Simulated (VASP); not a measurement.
SrCu2Sb2, 10 atoms in the cell. The typed cell holds 10 atoms: a = 4.566 Å, b = 4.566 Å, c = 10.759 Å, α = 90.00°, β = 90.00°, γ = 90.00°. 

* Program: VASP 6.6.1
* Task: single point
* Functional: PBEsol
* Potentials or basis: VASP PAW PBE potentials, release 64 (Sr_sv, Cu, Sb)
* Cutoff: 600 eV
* k mesh: 4 × 4 × 2
* Occupations: fermi-dirac, width 0.05 eV
* Spin: no spin polarisation
* Dipole correction: no
* Further INCAR settings: ALGO = Normal; EDIFF = 1e-06; NBANDS = 53

Potentials or basis: VASP PAW PBE potentials, release 64 (Sr_sv, Cu, Sb).

The run is started by

```sh
$ cat potpaw_PBE.64/Sr_sv/POTCAR potpaw_PBE.64/Cu/POTCAR potpaw_PBE.64/Sb/POTCAR > POTCAR
$ mpirun -np 1 vasp_std > vasp.out
```

Hardware: 1 thread of AMD EPYC 7R13 Processor (Zen 3), with other jobs on the host.

Task: Estimate the wall time of this run.

Result: Wall time 4.7 min on 1 thread of AMD EPYC 7R13 Processor (Zen 3), on a shared host, peak memory 0.41 GiB. Counts: scf iterations 22, k points 14.
